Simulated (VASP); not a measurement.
# TaS2 in VASP: single point with PBE+D4

Aim: the single point of TaS2 with PBE+D4.

Program: VASP 6.6.1. These are calculated values, not measurements. Logs are shortened: lines on timing, memory, paths and dates and some standing lists are left out, and cuts for length are marked.

**1. The cell of the first run**

The cell holds a slab with vacuum, 3 atoms: a = 3.261 Å, b = 3.261 Å, c = 21.320 Å, α = 90.00°, β = 90.00°, γ = 120.00°.

**2. Single point, PBE+D4**

INCAR

```
SYSTEM = TaS2
PREC = Accurate
ENCUT = 400
EDIFF = 1E-6
ISMEAR = 0
SIGMA = 0.04
LREAL = .False.
LASPH = .True.
NELM = 120
ALGO = Normal
ISIF = 2
LWAVE = .False.
LCHARG = .True.
LDIPOL = .True.
IDIPOL = 3
DIPOL = 0.5 0.5 0.419
GGA = PE
IVDW = 13
LELF = .True.
LVHAR = .True.
LVACPOTAV = .True.
NBANDS = 18
GGA_COMPAT = .False.
NELMDL = -8
```

KPOINTS

```
regular mesh
0
Gamma
  12 12 1
  0 0 0
```

POSCAR

```
TaS2
1.0
    3.2605965391      0.0000000000      0.0000000000
   -1.6302982695      2.8237594343      0.0000000000
    0.0000000000      0.0000000000     21.3200000000
S Ta
2 1
Direct
    0.6666666667      0.3333333333      0.3446454450
    0.6666666667      0.3333333333      0.4931233435
    0.3333333333      0.6666666667      0.4188931431
```

Potentials or basis: VASP PAW PBE potentials, release 64 (S, Ta_pv).

The run is started by

```console
cat potpaw_PBE.64/S/POTCAR potpaw_PBE.64/Ta_pv/POTCAR > POTCAR
mpirun -np 1 vasp_std > vasp.out
```

OUTCAR:

```text
SYSTEM = TaS2
   PREC = Accurate
   ENCUT = 400
   EDIFF = 1E-6
   ISMEAR = 0
   LREAL = .False.
   LASPH = .True.
   NELM = 120
   ISIF = 2
   GGA = PE
   IVDW = 13
   NELMDL = -8

 ion  position               nearest neighbor table
   1  0.667  0.333  0.345-   3 2.46   3 2.46   3 2.46
   2  0.667  0.333  0.493-   3 2.46   3 2.46   3 2.46
   3  0.333  0.667  0.419-   2 2.46   2 2.46   2 2.46   1 2.46   1 2.46   1 2.46

  LATTYP: Found a hexagonal cell.
 ALAT       =     3.2605965391
 C/A-ratio  =     6.5386808041

  Lattice vectors:

 A1 = (   3.2605965391,   0.0000000000,   0.0000000000)
 A2 = (  -1.6302982695,   2.8237594343,   0.0000000000)
 A3 = (   0.0000000000,   0.0000000000,  21.3200000000)

Analysis of symmetry for initial positions (statically):
=====================================================================
 Subroutine PRICEL returns:
 Original cell was already a primitive cell.

 Routine SETGRP: Setting up the symmetry group for a
 hexagonal supercell.

 Subroutine GETGRP returns: Found  6 space group operations
 (whereof  6 operations were pure point group operations)
 out of a pool of 24 trial point group operations.

The static configuration has the point symmetry C_3v.

Analysis of symmetry for dynamics (positions and initial velocities):
=====================================================================
 Subroutine PRICEL returns:
 Original cell was already a primitive cell.

 Routine SETGRP: Setting up the symmetry group for a
 hexagonal supercell.

 Subroutine GETGRP returns: Found  6 space group operations
 (whereof  6 operations were pure point group operations)
 out of a pool of 24 trial point group operations.

The dynamic configuration has the point symmetry C_3v.

 Subroutine INISYM returns: Found  6 space group operations
 (whereof  6 operations are pure point group operations),
 and found     1 'primitive' translations

----------------------------------------------------------------------------------------

                                     Primitive cell

  volume of cell :     196.2962

  direct lattice vectors                    reciprocal lattice vectors
     3.260596539  0.000000000  0.000000000     0.306692345  0.177068908  0.000000000
    -1.630298269  2.823759434  0.000000000     0.000000000  0.354137816  0.000000000
     0.000000000  0.000000000 21.320000000     0.000000000  0.000000000  0.046904315

  length of vectors
     3.260596539  3.260596539 21.320000000     0.354137816  0.354137816  0.046904315

  position of ions in fractional coordinates (direct lattice)
     0.666666667  0.333333333  0.344645445
     0.666666667  0.333333333  0.493123344
     0.333333333  0.666666667  0.418893143

  ion indices of the primitive-cell ions
   primitive index   ion index
                 1           1
                 2           2
                 3           3

----------------------------------------------------------------------------------------

 KPOINTS: regular mesh

Automatic generation of k-mesh.
 Grid dimensions read from file:
 generate k-points for:   12   12    1

 Generating k-lattice:

  Cartesian coordinates                     Fractional coordinates (reciprocal lattice)
     0.025557695  0.014755742  0.000000000     0.083333333  0.000000000  0.000000000
     0.000000000  0.029511485  0.000000000     0.000000000  0.083333333  0.000000000
     0.000000000  0.000000000  0.046904315     0.000000000  0.000000000  1.000000000

  Length of vectors
     0.029511485  0.029511485  0.046904315

  Shift w.r.t. Gamma in fractional coordinates (k-lattice)
     0.000000000  0.000000000  0.000000000

 Subroutine IBZKPT returns following result:
 ===========================================

 Found     19 irreducible k-points:

 Following reciprocal coordinates:
            Coordinates               Weight
  0.000000  0.000000  0.000000      1.000000
  0.083333 -0.000000  0.000000      6.000000
  0.166667 -0.000000  0.000000      6.000000
  0.250000 -0.000000  0.000000      6.000000
  0.333333 -0.000000  0.000000      6.000000
  0.416667  0.000000  0.000000      6.000000
[... 11 lines left out ...]
  0.333333  0.250000  0.000000     12.000000
  0.333333  0.333333  0.000000      2.000000
   k-points           NKPTS =     19   k-points in BZ     NKDIM =     19   number of bands    NBANDS=     18
   number of dos      NEDOS =    301   number of ions     NIONS =      3
   total plane-waves  NPLWV =  80640
   dimension x,y,z NGX =    24 NGY =   24 NGZ =  140
   dimension x,y,z NGXF=    48 NGYF=   48 NGZF=  280
   ions per type =               2   1
   NGX,Y,Z   is equivalent  to a cutoff of  12.24, 12.24, 10.92 a.u.
   NGXF,Y,Z  is equivalent  to a cutoff of  24.47, 24.47, 21.83 a.u.
 SYSTEM =  TaS2
   PREC   = accura    normal or accurate (medium, high low for compatibility)
   ISTART =      0    job   : 0-new  1-cont  2-samecut
   ICHARG =      2    charge: 1-file 2-atom 10-const
   ISPIN  =      1    spin polarized calculation?
   LNONCOLLINEAR =      F non collinear calculations
   LSORBIT =      F    spin-orbit coupling
   LASPH  =      T    aspherical Exc in radial PAW
   ENCUT  =  400.0 eV  29.40 Ry    5.42 a.u.   5.32  5.32 34.77*2*pi/ulx,y,z
   NELM   =    120;   NELMIN=  2; NELMDL= -8     # of ELM steps
   EDIFF  = 0.1E-05   stopping-criterion for ELM
   LREAL  =      F    real-space projection
   EDIFFG = 0.1E-04   stopping-criterion for IOM
   NSW    =      0    number of steps for IOM
   IBRION =     -1    ionic relax: 0-MD 1-quasi-New 2-CG
   NFREE  =      0    steps in history (QN), initial steepest desc. (CG)
   ISIF   =      2    stress and relaxation
   ISYM   =      2    0-nonsym 1-usesym 2-fastsym
   POTIM  = 0.5000    time-step for ionic-motion
   TEBEG  =    0.0;   TEEND  =   0.0 temperature during run
   PSTRESS=    0.0 pullay stress
   NELECT =      23.0000    total number of electrons
   NUPDOWN=      -1.0000    fix difference up-down
   EMIN   =  10.00;   EMAX   =-10.00  energy-range for DOS
   EFERMI =   0.00;   METHOD = LEGACY
   ISMEAR =     0;   SIGMA  =   0.04  broadening in eV -4-tet -1-fermi 0-gaus
   EFERMI_NEDOS =   21; number of points for ismear=-14 and -15
   IALGO  =     38    algorithm
   IMIX   =      4    mixing-type and parameters
     AMIX     =   0.40;   BMIX     =  1.00
     AMIX_MAG =   1.60;   BMIX_MAG =  1.00
  volume/ion in A,a.u.               =      65.43       441.56
  Fermi-wavevector in a.u.,A,eV,Ry     =   0.801088  1.513836  8.731426  0.641742
  Thomas-Fermi vector in A             =   1.908508
   LORBIT       =      0    0 simple, 1 ext, 2 COOP (PROOUT), +10 PAW based schemes
   GGA     = PE    functional components
   LHFCALC =     F    Hartree Fock is set to
   AEXX    =    0.0000 exact exchange contribution
   IVDW    =    13    specifies the selected vdW correction
   LEPSILON=     F    determine dielectric tensor
   LRPA    =     F    only Hartree local field effects (RPA)
 non-spin polarized calculation
 Gauss-broadening in eV      SIGMA  =   0.04
  energy-cutoff  :      400.00
  volume of cell :      196.30
 maximum number of plane-waves:      3597
 NGX is ok and might be reduce to    24
   NGX = 11   NGY = 11   NGZ = 69

 dipolmoment           0.000000      0.000000      0.000001 electrons x Angstroem

 number of electron      22.9999999 magnetization

 dipolmoment           0.000000      0.000000     -0.000048 electrons x Angstroem

 Free energy of the ion-electron system (eV)
  ---------------------------------------------------
  ext. energy  EPLUGINS =         0.00000000
  ---------------------------------------------------
  free energy    TOTEN  =       -23.15983229 eV

  energy without entropy =      -23.15821462  energy(sigma->0) =      -23.15902346

 E-fermi :  -2.7857     XC(G=0):  -3.5298

 val. band max:       -2.7987134765   @ k =   0.2500  -0.0000   0.0000
 cond. band min:      -2.6677854542   @ k =   0.3333   0.1667   0.0000
 fundamental gap:      0.1309280224
 Fermi energy:        -2.7857260396

 k-point     1 :       0.0000    0.0000    0.0000
  band No.  band energies     occupation
      1     -37.1619      2.00000
      2     -37.0028      2.00000
      3     -37.0028      2.00000
      4     -16.9080      2.00000
      5     -15.3513      2.00000
      6      -8.5129      2.00000
[... 10 lines left out ...]
     17       2.2158      0.00000
     18       2.8264      0.00000

 k-point     2 :       0.0833   -0.0000    0.0000
  band No.  band energies     occupation
      1     -37.1570      2.00000
      2     -37.0286      2.00000
      3     -37.0087      2.00000
      4     -16.8013      2.00000
      5     -15.3170      2.00000
      6      -8.3823      2.00000
[... 10 lines left out ...]
     17       2.6107      0.00000
     18       2.9617      0.00000

 k-point     3 :       0.1667   -0.0000    0.0000
  band No.  band energies     occupation
      1     -37.1437      2.00000
      2     -37.0984      2.00000
      3     -37.0247      2.00000
      4     -16.4990      2.00000
      5     -15.2200      2.00000
      6      -8.0278      2.00000
[... 10 lines left out ...]
     17       3.1846      0.00000
     18       3.3456      0.00000

 k-point     4 :       0.2500   -0.0000    0.0000
  band No.  band energies     occupation
      1     -37.1923      2.00000
      2     -37.1254      2.00000
      3     -37.0464      2.00000
      4     -16.0549      2.00000
      5     -15.0784      2.00000
      6      -7.6478      2.00000
[... 270 lines left out ...]
      4     -15.0135      2.00000
      5     -14.7332      2.00000
      6      -7.8426      2.00000
[... 10 lines left out ...]
     17       4.4917      0.00000
     18       5.4410      0.00000

 k-point    18 :       0.3333    0.2500    0.0000
  band No.  band energies     occupation
      1     -37.3113      2.00000
      2     -37.1979      2.00000
      3     -37.0819      2.00000
      4     -14.7927      2.00000
      5     -14.6558      2.00000
      6      -7.8100      2.00000
[... 10 lines left out ...]
     17       4.0523      0.00000
     18       5.3188      0.00000

 k-point    19 :       0.3333    0.3333    0.0000
  band No.  band energies     occupation
      1     -37.2828      2.00000
      2     -37.2420      2.00000
      3     -37.0795      2.00000
      4     -14.7125      2.00000
      5     -14.6230      2.00000
      6      -7.8405      2.00000
[... 10 lines left out ...]
     17       4.3271      0.00000
     18       4.7412      0.00000

------------------------ aborting loop because EDIFF is reached ----------------------------------------

  DFT-D4 for vdW energy calculation

  Edisp (eV):   -0.74624

  FORCE on cell =-STRESS in cart. coord.  units (eV):
  Direction    XX          YY          ZZ          XY          YZ          ZX
  --------------------------------------------------------------------------------------
  -------------------------------------------------------------------------------------
  Total       1.72004     1.72004     0.00142     0.00000     0.00000    -0.00000
  in kB      14.03907    14.03907     0.01161     0.00000     0.00000    -0.00000
  external pressure =        9.36 kB  Pullay stress =        0.00 kB

 VOLUME and BASIS-vectors are now :
 -----------------------------------------------------------------------------
  energy-cutoff  :      400.00
  volume of cell :      196.30
      direct lattice vectors                 reciprocal lattice vectors
     3.260596539  0.000000000  0.000000000     0.306692345  0.177068908  0.000000000
    -1.630298269  2.823759434  0.000000000     0.000000000  0.354137816  0.000000000
     0.000000000  0.000000000 21.320000000     0.000000000  0.000000000  0.046904315

 POSITION                                       TOTAL-FORCE (eV/Angst)
 -----------------------------------------------------------------------------------
      1.63030      0.94125      7.34784         0.000000      0.000000     -0.003482
      1.63030      0.94125     10.51339         0.000000     -0.000000      0.008388
     -0.00000      1.88251      8.93080        -0.000000      0.000000     -0.004906
 -----------------------------------------------------------------------------------
    total drift:                               -0.000000      0.000000     -0.000606

  FREE ENERGIE OF THE ION-ELECTRON SYSTEM (eV)
  ---------------------------------------------------
  free  energy   TOTEN  =       -23.9060753524 eV

  energy  without entropy=      -23.9044576878  energy(sigma->0) =      -23.90526652

 vacuum level on the upper side and lower side of the slab         3.097         3.098
```

It took 2 min on 1 thread of Intel Xeon 8481C, shared host; peak memory 0.26 GiB.

What came out:

| Property | Result |
| --- | --- |
| Free energy | -23.9061 eV |
| Largest force | 0.008 eV/Å |
| Band gap on the k mesh | zero (an odd number of electrons rules out a gap without spin polarisation) |
| Dispersion energy per atom | -0.249 eV |

Forces on the atoms (eV/Å):
```
S    0.000  0.000 -0.003
S    0.000  0.000  0.008
Ta   0.000  0.000 -0.005
```

Levels at points of the mesh, in eV from the Fermi level:
```csv
k point,band 8,band 9,band 10,band 11,band 12,band 13,band 14,band 15
"(0.00, 0.00, 0.00)",-2.22,-1.69,-1.06,-1.06,0.88,3.50,3.50,3.50
"(0.50, 0.00, 0.00)",-3.83,-2.79,-1.67,-1.02,-0.27,4.02,4.34,4.60
```

Caveat: spin-orbit coupling is left out, which moves the levels of the heavy elements; an odd number of electrons without spin polarisation forces a metal; a magnetic or distorted state may lie lower.

The gap in the log of VASP goes by the Fermi energy; the results here count the filled bands.